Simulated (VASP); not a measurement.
# BiTe3 (R-3m) in VASP: notebook

The runs below take BiTe3 through single point, with PBE.

Program: VASP 6.6.1. These are calculated values, not measurements. Logs are shortened: lines on timing, memory, paths and dates and some standing lists are left out, and cuts for length are marked.

### Step 1. The cell of the first run

The structure is trigonal, space group R-3m (No. 166). The conventional cell has a = 4.534 Å, b = 4.534 Å, c = 22.727 Å, α = 90.00°, β = 90.00°, γ = 120.00°. Within 4.2 Å of Bi (site symmetry -3m) lie 6 Te at 3.21 Å. Within 4.2 Å of Te (site symmetry 3m) lie 3 Bi at 3.21 Å and 3 Te at 3.25 Å. Te (site symmetry -3m) has 6 Te at 3.25 Å within 4.3 Å.

### Step 2. Single point, PBE

The input, INCAR:

```
  PREC = Accurate
  ENCUT = 500
  EDIFF = 1E-6
  ISMEAR = 0
  SIGMA = 0.2
  LREAL = F
  LASPH = T
  NELM = 120
  ALGO = Normal
  ISIF = 2
  LWAVE = F
  LCHARG = F
  GGA = PE
  NBANDS = 24
  GGA_COMPAT = F
```

The input, KPOINTS:

```
regular mesh
0
Gamma
  5 5 5
```

The input, POSCAR:

```
BiTe3
1.0
    2.2671600846      1.3089454851      7.5755221263
   -2.2671600846      1.3089454851      7.5755221263
    0.0000000000     -2.6178909703      7.5755221263
Bi Te
1 3
Direct
    0.0000000000      0.0000000000      0.0000000000
    0.2513071659      0.2513071659      0.2513071659
    0.5000000000      0.5000000000      0.5000000000
    0.7486928341      0.7486928341      0.7486928341
```

Potentials or basis: VASP PAW PBE potentials, release 64 (Bi_d, Te).

On the command line:

```console
> cat potpaw_PBE.64/Bi_d/POTCAR potpaw_PBE.64/Te/POTCAR > POTCAR
> mpirun -np 1 vasp_std > vasp.out
```

OUTCAR:

```text
PREC = Accurate
   ENCUT = 500
   EDIFF = 1E-6
   ISMEAR = 0
   LREAL = F
   LASPH = T
   NELM = 120
   ISIF = 2
   GGA = PE

 ion  position               nearest neighbor table
   1  0.000  0.000  0.000-   4 3.21   4 3.21   2 3.21   2 3.21   4 3.21   2 3.21
   2  0.251  0.251  0.251-   1 3.21   1 3.21   1 3.21   3 3.25   3 3.25   3 3.25
   3  0.500  0.500  0.500-   2 3.25   2 3.25   4 3.25   4 3.25   2 3.25   4 3.25
   4  0.749  0.749  0.749-   1 3.21   1 3.21   1 3.21   3 3.25   3 3.25   3 3.25

  LATTYP: Found a trigonal (rhomboedric) cell.
 ALAT       =     8.0151037809
 COS(alpha) =     0.8399793356

  Lattice vectors:

 A1 = (   2.2671600846,   1.3089454851,   7.5755221263)
 A2 = (  -2.2671600846,   1.3089454851,   7.5755221263)
 A3 = (   0.0000000000,  -2.6178909703,   7.5755221263)

Analysis of symmetry for initial positions (statically):
=====================================================================
 Subroutine PRICEL returns:
 Original cell was already a primitive cell.

 Routine SETGRP: Setting up the symmetry group for a
 trigonal (rhombohedral) supercell.

 Subroutine GETGRP returns: Found 12 space group operations
 (whereof 12 operations were pure point group operations)
 out of a pool of 12 trial point group operations.

The static configuration has the point symmetry D_3d.

Analysis of symmetry for dynamics (positions and initial velocities):
=====================================================================
 Subroutine PRICEL returns:
 Original cell was already a primitive cell.

 Routine SETGRP: Setting up the symmetry group for a
 trigonal (rhombohedral) supercell.

 Subroutine GETGRP returns: Found 12 space group operations
 (whereof 12 operations were pure point group operations)
 out of a pool of 12 trial point group operations.

The dynamic configuration has the point symmetry D_3d.

 Subroutine INISYM returns: Found 12 space group operations
 (whereof 12 operations are pure point group operations),
 and found     1 'primitive' translations

----------------------------------------------------------------------------------------

                                     Primitive cell

  volume of cell :     134.8862

  direct lattice vectors                    reciprocal lattice vectors
     2.267160085  1.308945485  7.575522126     0.220540227  0.127328960  0.044001368
    -2.267160085  1.308945485  7.575522126    -0.220540227  0.127328960  0.044001368
     0.000000000 -2.617890970  7.575522126     0.000000000 -0.254657919  0.044001368

  length of vectors
     8.015103781  8.015103781  8.015103781     0.258431376  0.258431376  0.258431376

  position of ions in fractional coordinates (direct lattice)
     0.000000000  0.000000000  0.000000000
     0.251307166  0.251307166  0.251307166
     0.500000000  0.500000000  0.500000000
     0.748692834  0.748692834  0.748692834

  ion indices of the primitive-cell ions
   primitive index   ion index
                 1           1
                 2           2
                 3           3
                 4           4

----------------------------------------------------------------------------------------

 KPOINTS: regular mesh

Automatic generation of k-mesh.
 Grid dimensions read from file:
 generate k-points for:    5    5    5

 Generating k-lattice:

  Cartesian coordinates                     Fractional coordinates (reciprocal lattice)
     0.044108045  0.025465792  0.008800274     0.200000000  0.000000000  0.000000000
    -0.044108045  0.025465792  0.008800274     0.000000000  0.200000000  0.000000000
     0.000000000 -0.050931584  0.008800274     0.000000000  0.000000000  0.200000000

  Length of vectors
     0.051686275  0.051686275  0.051686275

  Shift w.r.t. Gamma in fractional coordinates (k-lattice)
     0.000000000  0.000000000  0.000000000

 Subroutine IBZKPT returns following result:
 ===========================================

 Found     19 irreducible k-points:

 Following reciprocal coordinates:
            Coordinates               Weight
  0.000000  0.000000  0.000000      1.000000
  0.200000 -0.000000  0.000000      6.000000
  0.400000  0.000000  0.000000      6.000000
  0.200000  0.200000  0.000000      6.000000
  0.400000  0.200000  0.000000     12.000000
 -0.400000  0.200000  0.000000     12.000000
[... 11 lines left out ...]
  0.400000  0.400000  0.400000      2.000000
 -0.400000  0.400000  0.400000      6.000000
   k-points           NKPTS =     19   k-points in BZ     NKDIM =     19   number of bands    NBANDS=     24
   number of dos      NEDOS =    301   number of ions     NIONS =      4
   total plane-waves  NPLWV = 216000
   dimension x,y,z NGX =    60 NGY =   60 NGZ =   60
   dimension x,y,z NGXF=   120 NGYF=  120 NGZF=  120
   ions per type =               1   3
   NGX,Y,Z   is equivalent  to a cutoff of  12.44, 12.44, 12.44 a.u.
   NGXF,Y,Z  is equivalent  to a cutoff of  24.89, 24.89, 24.89 a.u.
 SYSTEM =  unknown system
   PREC   = accura    normal or accurate (medium, high low for compatibility)
   ISTART =      0    job   : 0-new  1-cont  2-samecut
   ICHARG =      2    charge: 1-file 2-atom 10-const
   ISPIN  =      1    spin polarized calculation?
   LNONCOLLINEAR =      F non collinear calculations
   LSORBIT =      F    spin-orbit coupling
   LASPH  =      T    aspherical Exc in radial PAW
   ENCUT  =  500.0 eV  36.75 Ry    6.06 a.u.  14.61 14.61 14.61*2*pi/ulx,y,z
   NELM   =    120;   NELMIN=  2; NELMDL= -5     # of ELM steps
   EDIFF  = 0.1E-05   stopping-criterion for ELM
   LREAL  =      F    real-space projection
   EDIFFG = 0.1E-04   stopping-criterion for IOM
   NSW    =      0    number of steps for IOM
   IBRION =     -1    ionic relax: 0-MD 1-quasi-New 2-CG
   NFREE  =      0    steps in history (QN), initial steepest desc. (CG)
   ISIF   =      2    stress and relaxation
   ISYM   =      2    0-nonsym 1-usesym 2-fastsym
   POTIM  = 0.5000    time-step for ionic-motion
   TEBEG  =    0.0;   TEEND  =   0.0 temperature during run
   PSTRESS=    0.0 pullay stress
   NELECT =      33.0000    total number of electrons
   NUPDOWN=      -1.0000    fix difference up-down
   EMIN   =  10.00;   EMAX   =-10.00  energy-range for DOS
   EFERMI =   0.00;   METHOD = LEGACY
   ISMEAR =     0;   SIGMA  =   0.20  broadening in eV -4-tet -1-fermi 0-gaus
   EFERMI_NEDOS =   21; number of points for ismear=-14 and -15
   IALGO  =     38    algorithm
   IMIX   =      4    mixing-type and parameters
     AMIX     =   0.40;   BMIX     =  1.00
     AMIX_MAG =   1.60;   BMIX_MAG =  1.00
  volume/ion in A,a.u.               =      33.72       227.56
  Fermi-wavevector in a.u.,A,eV,Ry     =   1.023899  1.934888 14.263918  1.048368
  Thomas-Fermi vector in A             =   2.157657
   LORBIT       =      0    0 simple, 1 ext, 2 COOP (PROOUT), +10 PAW based schemes
   GGA     = PE    functional components
   LHFCALC =     F    Hartree Fock is set to
   AEXX    =    0.0000 exact exchange contribution
   IVDW    =     0    specifies the selected vdW correction
   LEPSILON=     F    determine dielectric tensor
   LRPA    =     F    only Hartree local field effects (RPA)
 non-spin polarized calculation
 Gauss-broadening in eV      SIGMA  =   0.20
  energy-cutoff  :      500.00
  volume of cell :      134.89
 maximum number of plane-waves:      3441
   NGX = 29   NGY = 29   NGZ = 29

 number of electron      33.0000003 magnetization

 Free energy of the ion-electron system (eV)
  ---------------------------------------------------
  ext. energy  EPLUGINS =         0.00000000
  ---------------------------------------------------
  free energy    TOTEN  =       -13.38761148 eV

  energy without entropy =      -13.32402955  energy(sigma->0) =      -13.35582051

 E-fermi :   6.2245     XC(G=0):  -9.2964

 val. band max:        6.2206399520   @ k =  -0.4000   0.2000   0.2000
 cond. band min:       6.2408268371   @ k =   0.2000  -0.0000   0.0000
 fundamental gap:      0.0201868851
 Fermi energy:         6.2245095145

 k-point     1 :       0.0000    0.0000    0.0000
  band No.  band energies     occupation
      1     -16.7402      2.00000
      2     -16.7402      2.00000
      3     -16.7355      2.00000
      4     -16.7318      2.00000
      5     -16.7318      2.00000
      6      -7.0942      2.00000
[... 16 lines left out ...]
     23      11.0665      0.00000
     24      11.0665      0.00000

 k-point     2 :       0.2000   -0.0000    0.0000
  band No.  band energies     occupation
      1     -16.7427      2.00000
      2     -16.7387      2.00000
      3     -16.7342      2.00000
      4     -16.7320      2.00000
      5     -16.7304      2.00000
      6      -6.7751      2.00000
[... 16 lines left out ...]
     23      11.7601      0.00000
     24      12.1060      0.00000

 k-point     3 :       0.4000    0.0000    0.0000
  band No.  band energies     occupation
      1     -16.7472      2.00000
      2     -16.7379      2.00000
      3     -16.7350      2.00000
      4     -16.7290      2.00000
      5     -16.7265      2.00000
      6      -5.9080      2.00000
[... 16 lines left out ...]
     23      10.6813      0.00000
     24      13.2717      0.00000

 k-point     4 :       0.2000    0.2000    0.0000
  band No.  band energies     occupation
      1     -16.7427      2.00000
      2     -16.7387      2.00000
      3     -16.7342      2.00000
      4     -16.7320      2.00000
      5     -16.7304      2.00000
      6      -6.7445      2.00000
[... 16 lines left out ...]
     23      11.0312      0.00000
     24      11.5607      0.00000

 k-point     5 :       0.4000    0.2000    0.0000
  band No.  band energies     occupation
      1     -16.7447      2.00000
      2     -16.7392      2.00000
      3     -16.7324      2.00000
      4     -16.7323      2.00000
      5     -16.7274      2.00000
      6      -6.1177      2.00000
[... 316 lines left out ...]
 k-point    17 :      -0.4000   -0.4000    0.2000
  band No.  band energies     occupation
      1     -16.7472      2.00000
      2     -16.7379      2.00000
      3     -16.7350      2.00000
      4     -16.7290      2.00000
      5     -16.7265      2.00000
      6      -5.6369      2.00000
[... 16 lines left out ...]
     23      12.6856      0.00000
     24      13.6242      0.00000

 k-point    18 :       0.4000    0.4000    0.4000
  band No.  band energies     occupation
      1     -16.7402      2.00000
      2     -16.7402      2.00000
      3     -16.7355      2.00000
      4     -16.7318      2.00000
      5     -16.7318      2.00000
      6      -6.7627      2.00000
[... 16 lines left out ...]
     23      11.5781      0.00000
     24      11.7186      0.00000

 k-point    19 :      -0.4000    0.4000    0.4000
  band No.  band energies     occupation
      1     -16.7427      2.00000
      2     -16.7387      2.00000
      3     -16.7342      2.00000
      4     -16.7320      2.00000
      5     -16.7304      2.00000
      6      -6.3751      2.00000
[... 16 lines left out ...]
     23      11.1230      0.00000
     24      12.0377      0.00000

------------------------ aborting loop because EDIFF is reached ----------------------------------------

  FORCE on cell =-STRESS in cart. coord.  units (eV):
  Direction    XX          YY          ZZ          XY          YZ          ZX
  --------------------------------------------------------------------------------------
  -------------------------------------------------------------------------------------
  Total       -0.0799480     -0.0799480     -0.2461779      0.0000000      0.0000000      0.0000000
  in kB       -0.9496220     -0.9496220     -2.9240988      0.0000000      0.0000000      0.0000000
  external PRESSURE =      -1.6077809 kB  Pullay stress =       0.0000000 kB

 VOLUME and BASIS-vectors are now :
 -----------------------------------------------------------------------------
  energy-cutoff  :      500.00
  volume of cell :      134.89
      direct lattice vectors                 reciprocal lattice vectors
     2.267160085  1.308945485  7.575522126     0.220540227  0.127328960  0.044001368
    -2.267160085  1.308945485  7.575522126    -0.220540227  0.127328960  0.044001368
     0.000000000 -2.617890970  7.575522126     0.000000000 -0.254657919  0.044001368

 POSITION                                       TOTAL-FORCE (eV/Angst)
 -----------------------------------------------------------------------------------
      0.00000      0.00000      0.00000         0.000000      0.000000     -0.000000
      0.00000     -0.00000      5.71135         0.000000      0.000000     -0.015970
      0.00000     -0.00000     11.36328         0.000000      0.000000     -0.000000
      0.00000     -0.00000     17.01522         0.000000     -0.000000      0.015970
 -----------------------------------------------------------------------------------
    total drift:                                0.000000      0.000000      0.000000

  FREE ENERGIE OF THE ION-ELECTRON SYSTEM (eV)
  ---------------------------------------------------
  free  energy   TOTEN  =       -13.3876114765 eV

  energy  without entropy=      -13.3240295505  energy(sigma->0) =      -13.35582051
```

Wall time 1.9 min (1 thread of Intel Xeon 8481C, shared host); peak memory 0.48 GiB.

What came out:

```
Free energy            : -13.3876 eV
Pressure               : -0.2 GPa
Largest force          : 0.016 eV/Å
Band gap on the k mesh : zero (an odd number of electrons rules out a gap without spin polarisation)
```

Forces in eV/Å, atoms in the order of the input:
```
Bi   0.000  0.000  0.000
Te   0.000  0.000 -0.016
Te   0.000  0.000  0.000
Te   0.000  0.000  0.016
```

Levels at points of the mesh, in eV from the Fermi level:
```tsv
k point	band 14	band 15	band 16	band 17	band 18	band 19	band 20	band 21
(0.00, 0.00, 0.00)	-1.66	-1.36	-1.04	-1.04	-0.89	1.83	1.86	1.86
```

Caveat: spin-orbit coupling is left out, which moves the levels of the heavy elements; an odd number of electrons without spin polarisation forces a metal; a magnetic or distorted state may lie lower.

### Step 3. Single point, PBE

This run uses another cell than the first one, of 33.58 Å³/atom.

The input, INCAR:

```
ALGO = Normal
EDIFF = 1E-6
ENCUT = 500
GGA = PE
GGA_COMPAT = F
ISIF = 2
ISMEAR = 0
LASPH = T
LCHARG = T
LELF = T
LREAL = F
LVHAR = T
LWAVE = F
NBANDS = 24
NELM = 120
PREC = Accurate
SIGMA = 0.1
```

The input, KPOINTS:

```
k-points
0
Gamma
  12 12 12
```

The input, POSCAR:

```
BiTe3
1.0
    2.3011286061      1.3285572202      7.3227646012
   -2.3011286061      1.3285572202      7.3227646012
    0.0000000000     -2.6571144404      7.3227646012
Bi Te
1 3
Direct
    0.0000000000      0.0000000000      0.0000000000
    0.2509477161      0.2509477161      0.2509477161
    0.5000000000      0.5000000000      0.5000000000
    0.7490522839      0.7490522839      0.7490522839
```

Potentials or basis: VASP PAW PBE potentials, release 64 (Bi_d, Te).

On the command line:

```console
> cat potpaw_PBE.64/Bi_d/POTCAR potpaw_PBE.64/Te/POTCAR > POTCAR
> mpirun -np 1 vasp_std > vasp.out
```

It took 29 min on 1 thread of Oxide Virtual Turin-like, shared host; peak memory 0.81 GiB.

The run converged. Its results:

```
Free energy            : -13.3889 eV
Pressure               : 0.0 GPa
Band gap on the k mesh : zero (an odd number of electrons rules out a gap without spin polarisation)
```

Levels at points of the mesh, in eV from the Fermi level:
| k point | band 14 | band 15 | band 16 | band 17 | band 18 | band 19 | band 20 | band 21 |
| --- | --- | --- | --- | --- | --- | --- | --- | --- |
| (0.00, 0.00, 0.00) | -1.81 | -1.54 | -1.19 | -1.19 | -1.06 | 1.72 | 1.93 | 1.93 |
| (0.50, 0.00, 0.00) | -3.27 | -3.06 | 0.86 | 1.00 | 1.84 | 1.93 | 1.96 | 3.14 |
| (0.50, 0.50, 0.00) | -1.68 | -1.40 | -1.15 | -1.10 | -0.99 | 2.42 | 3.15 | 3.31 |
| (0.50, 0.50, 0.50) | -2.27 | -1.87 | -0.15 | -0.15 | -0.10 | 0.55 | 0.80 | 0.80 |

Caveat: spin-orbit coupling is left out, which moves the levels of the heavy elements; an odd number of electrons without spin polarisation forces a metal; a magnetic or distorted state may lie lower.

The gap in the log of VASP goes by the Fermi energy; the results here count the filled bands.